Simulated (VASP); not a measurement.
Runs of VASP 6.6.1 on Ga. The structure is that of space group I4/mmm (No. 139), or close to it. The cells are those of the table. 

```tsv
level	potentials or basis	spin	cell	k mesh	cutoff (eV)	smearing	grid for exact exchange (PRECFOCK)	share of exact exchange	gap on the mesh (eV)	pressure (GPa)	moment (μB)
PBE0	VASP PAW PBE potentials, release 64 (Ga_d)	off	a = 3.049 Å, angles 125.6, 125.6, 80.5°, 1 atom	8 × 8 × 8	520	fermi-dirac 0.05 eV	Normal	0.25	none	1.2	-
PBEsol	VASP PAW PBE potentials, release 64 (Ga_d)	off	a = 3.064 Å, angles 126.3, 126.3, 79.4°, 1 atom	13 × 13 × 13	500	fermi-dirac 0.05 eV	-	-	none	(b)	-
LDA	VASP PAW LDA potentials, release 64 (Ga_d)	off	a = 3.009 Å, angles 125.6, 125.6, 80.5°, 1 atom	13 × 13 × 13	520	fermi-dirac 0.05 eV	-	-	none	-1.2	-
LDA	VASP PAW LDA potentials, release 64 (Ga_d)	non-collinear, zero start, SOC	a = 2.967 Å, angles 125.6, 125.6, 80.5°, 1 atom	10 × 10 × 10	520	gaussian 0.15 eV	-	-	-	2.3	0.00
LDA	VASP PAW LDA potentials, release 64 (Ga_d)	non-collinear, zero start, SOC	a = 3.088 Å, angles 125.6, 125.6, 80.5°, 1 atom	10 × 10 × 10	520	gaussian 0.15 eV	-	-	-	-4.8	0.00
LDA	VASP PAW LDA potentials, release 64 (Ga_d)	off	a = 2.967 Å, angles 125.6, 125.6, 80.5°, 1 atom	13 × 13 × 13	520	fermi-dirac 0.05 eV	-	-	none	(a)	-
LDA	VASP PAW LDA potentials, release 64 (Ga_d)	non-collinear, zero start, SOC	a = 3.009 Å, angles 125.6, 125.6, 80.5°, 1 atom	10 × 10 × 10	520	gaussian 0.15 eV	-	-	-	-0.4	0.00
LDA	VASP PAW LDA potentials, release 64 (Ga_d)	non-collinear, zero start, SOC	a = 2.988 Å, angles 125.6, 125.6, 80.5°, 1 atom	10 × 10 × 10	520	gaussian 0.15 eV	-	-	-	0.7	0.00
```

Alike in all rows: task single point.

Question: Fill in the values left out.

Answer: (a) 1.8; (b) -1.3.

Caveats: the PAW data sets were made with another functional, which shifts forces and pressure a little (at least some runs); the cell stands under tension (at least some runs).

A k mesh can miss the band edges, and rows without SOC leave out spin-orbit coupling on Ga.

A gap of «none» marks levels without a gap at the run's occupations.

Wall time of the runs: PBEsol single point, 21 s on one MPI rank; LDA single point (2 runs), 22 to 26 s each on one MPI rank; LDA single point with spin-orbit coupling (4 runs), 65 s to 1.7 min each on one MPI rank; PBE0 single point, 45 min on 4 MPI ranks. They ran on various AMD EPYC and Intel Xeon processors. Launch command of the longest: `mpirun -np 4 vasp_std > vasp.out`. This isn't a like-for-like benchmark. The hosts were shared, so the times are rough.
